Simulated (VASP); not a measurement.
Here is a VASP 6.6.1 calculation.

INCAR

```
ALGO = Normal ; EDIFF = 1E-6
ENCUT = 520 ; GGA = PE
GGA_COMPAT = False ; ISIF = 2
ISMEAR = -1 ; LASPH = True
LCHARG = True ; LELF = True
LREAL = False ; LVHAR = True
LWAVE = False ; NBANDS = 102
NELECT = 174.0 ; NELM = 120
PREC = Accurate ; SIGMA = 0.01
```

The input KPOINTS:

```
k-points
0
Gamma
  1 1 1
```

Contents of POSCAR:

```
Hf6GeO16
1.0
   -3.6047748000      3.6047748000      5.2647067900
    3.6047748000     -3.6047748000      5.2647067900
    3.6047748000      3.6047748000     -5.2647067900
Hf Ge O
6 1 16
Direct
   -0.0123893923     -0.0125606792      0.4990704632
    0.4955687792     -0.0043538268     -0.0002994404
    0.0544305644      0.0303180699      0.0470952007
   -0.0364644195      0.4781887855      0.4873053801
    0.4906248240     -0.0248672877      0.5113989382
    0.4818022258      0.5065573767     -0.0485476687
   -0.4751255071      0.5247885467     -0.5001173239
    0.1227757221      0.3185828784      0.6984718959
    0.1201577921      0.9231615040      0.3012008276
    0.6317768397      0.3196364833      0.3312996368
    0.4882757187      0.8002204758      0.6684156015
    0.4794586568      0.1833284813      0.8343238699
    0.4639768525      0.6347046095      0.2750749301
    0.8486758725      0.1436077695      0.1653552916
    0.8602654451      0.6884806420      0.7243474285
    0.2198464068      0.3650722247      0.2841960799
    0.1698916501      0.9911695358      0.8147411568
    0.5819322544      0.4374213772      0.7172287609
    0.6747913321      0.8552730931      0.1862660188
    0.3685180710      0.0019446098      0.2126968616
    0.2884826628      0.6563080097      0.7870571700
    0.8182452900      0.0744309989      0.7121924422
    0.8637694478      0.6073330058      0.2893366765
```

Potentials or basis: VASP PAW PBE potentials, release 64 (Hf_pv, Ge_d, O).

The run is started by

```bash
$ cat potpaw_PBE.64/Hf_pv/POTCAR potpaw_PBE.64/Ge_d/POTCAR potpaw_PBE.64/O/POTCAR > POTCAR
$ mpirun -np 1 vasp_gam > vasp.out
```

Q: Predict the largest force.

A: 0.173 eV/Å.

Forces in eV/Å, atoms in the order of the input:
```
Hf  -0.002  0.011 -0.029
Hf   0.002  0.000 -0.018
Hf  -0.016  0.048  0.052
Hf   0.009  0.022 -0.065
Hf  -0.006 -0.001 -0.050
Hf   0.015 -0.039  0.062
Ge   0.012  0.007  0.000
O   -0.065 -0.036  0.023
O    0.064  0.026  0.022
O   -0.159  0.030  0.053
O    0.141 -0.033  0.063
O   -0.004 -0.018  0.026
O    0.013 -0.083  0.122
O    0.020  0.013  0.017
O    0.008  0.070  0.119
O   -0.105 -0.026 -0.136
O   -0.003  0.006  0.011
O    0.092  0.018 -0.142
O   -0.007 -0.008  0.023
O    0.023 -0.018 -0.031
O   -0.022  0.024 -0.021
O   -0.065 -0.053 -0.056
O    0.054  0.039 -0.044
```

Caveat: the k points lie up to 1.06 Å⁻¹ apart, too coarse for converged energies, forces and pressures; the cell carries a net charge on a neutralising background, which shifts energy and pressure.

Timing: the PBE single point behind this (23 atoms in its input) took 79 s of wall time on one MPI rank of Intel Xeon 8481C. The host was shared, so the time is rough.
